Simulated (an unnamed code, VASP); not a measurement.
## Two plane-wave programs on SiO2

INCAR

```
SYSTEM = SiO2
PREC = Accurate
ENCUT = 600
EDIFF = 1E-7
ISMEAR = 0
SIGMA = 0.02
LREAL = .False.
LASPH = .True.
NELM = 100
ALGO = Normal
ISIF = 3
LWAVE = .False.
LCHARG = .False.
GGA = PS
IBRION = 2
NSW = 100
EDIFFG = -0.005
```

File KPOINTS:

```
Automatic mesh
0
Gamma
  6 6 6
  0 0 0
```

POSCAR

```
SiO2
1.0
   -2.4772904627      2.4772904627      3.6556712422
    2.4772904627     -2.4772904627      3.6556712422
    2.4772904627      2.4772904627     -3.6556712422
Si O
2 4
Direct
    0.0000000000      0.0000000000      0.0000000000
    0.7500000000      0.2500000000      0.5000000000
    0.3750000000      0.2217861300      0.3467861300
    0.9717861300      0.6250000000      0.8467861300
    0.7782138700      0.1250000000      0.1532138700
    0.8750000000      0.0282138700      0.6532138700
```

Input for the unnamed code:

```yaml
crystal:
  lattice:
    - [-2.4772904627, 2.4772904627, 3.6556712422]
    - [2.4772904627, -2.4772904627, 3.6556712422]
    - [2.4772904627, 2.4772904627, -3.6556712422]
  atoms:
    - { symbol: Si, position: [0.0, 0.0, 0.0] }
    - { symbol: Si, position: [0.75, 0.25, 0.5] }
    - { symbol: O, position: [0.375, 0.22178613, 0.34678613] }
    - { symbol: O, position: [0.97178613, 0.625, 0.84678613] }
    - { symbol: O, position: [0.77821387, 0.125, 0.15321387] }
    - { symbol: O, position: [0.875, 0.02821387, 0.65321387] }
basis:
  ecutwfc: 420
kpoints:
  mp_grid: { grid: [6, 6, 6] }
hamiltonian:
  xc: pbesol
scf:
  occupations: { method: gaussian, width: 0.02 }
output:
  forces: true
  stress: true
  eigenvalues: true
relax:
  adjacent_minimum: "off"
  f_tol: 0.005
  max_steps: 80
  cell: { stress_tol: 0.05 }
```

Alike in both runs: task relaxation of cell and atoms; functional PBEsol; k mesh 6 × 6 × 6; occupations gaussian, width 0.02 eV; no spin polarisation.

|  | VASP | unnamed code |
| --- | --- | --- |
| version | VASP 6.6.1 | unnamed code |
| potentials or method | VASP PAW PBE potentials, release 64 (Si, O) | scalar-relativistic, plane waves, PAW |
| plane-wave cutoff (eV) | 600 | 420 |
| valence electrons in the cell | 32 | 32 |

|  | VASP | unnamed code | unnamed code less VASP |
| --- | --- | --- | --- |
| gap on the k mesh at the Fermi level, each at its own relaxed structure (eV) | 5.81 | 5.82 | +0.005 |
| relaxed volume (Å³/atom) | 15.16 | 15.17 | +0.009 |
| relaxed length of the cell vector where the two differ most in proportion (Å) | 5.086 | 5.085 | -0.0009 |

VASP's potentials were made for PBE, not for PBEsol.

Cost of the runs:

|  | unnamed code | VASP |
| --- | --- | --- |
| wall time | 6.7 s | not given |
| run on | 8 threads | 1 core |
| processor | Arm Neoverse V2 | Intel Xeon Platinum 8488C (Sapphire Rapids) |
| launch command | `dft run input.yaml --threads 8 --pin off --max-ram 16384MiB --backend cpu --events-out ev --progress --plain --runs-dir out` | `mpirun -np 1 vasp_std > vasp.out` |

Each run was timed once on a host shared with other jobs, which can slow it. The unnamed code's time covers its whole relaxation, of 8 steps. The unnamed code was a development build. These times show the scale of the cost.
